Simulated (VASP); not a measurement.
A run of VASP 6.6.1 is set up as follows.

The input INCAR:

```
SYSTEM = Ga
ALGO = Normal ; EDIFF = 1E-7
ENCUT = 520 ; GGA = RP
ISIF = 2 ; ISMEAR = -1
LASPH = .TRUE. ; LCHARG = .FALSE.
LREAL = .FALSE. ; LWAVE = .FALSE.
NBANDS = 20 ; NELM = 60
PREC = Accurate ; SIGMA = 0.1
```

The input KPOINTS:

```
k-points
0
G
  15 15 9
  0 0 0
```

The input POSCAR:

```
Ga
1.0
   -2.6607817217      2.4582101717      1.4703717784
    2.4582101717     -2.6607817217      1.4703717784
    3.1385800864      3.1385800864     -1.8413819432
Ga
2
Direct
    0.9891191819      0.0108808181      1.0000000000
    0.7608808181      0.2391191819      0.5000000000
```

Potentials or basis: VASP PAW PBE potentials, release 64 (Ga_d).

Run with:

```console
$ cat potpaw_PBE.64/Ga_d/POTCAR > POTCAR
$ mpirun -np 1 vasp_std > vasp.out
```

Q: What does it give for the largest force?

A: 0.013 eV/Å.

Q: What does it give for the pressure?

A: -3.3 GPa.

Stress tensor (GPa, compression positive):
```
-3.20  0.26 -0.09
 0.26 -3.20 -0.09
-0.09 -0.09 -3.62
```

Caveat: the cell stands under tension; the PAW data sets were made with another functional, which shifts forces and pressure a little.

The RPBE single point behind this (2 atoms in its input) needed 6.6 min of wall time on one MPI rank of Intel Xeon Platinum 8259CL (Skylake/Cascade Lake). The host was shared, so the time is rough.
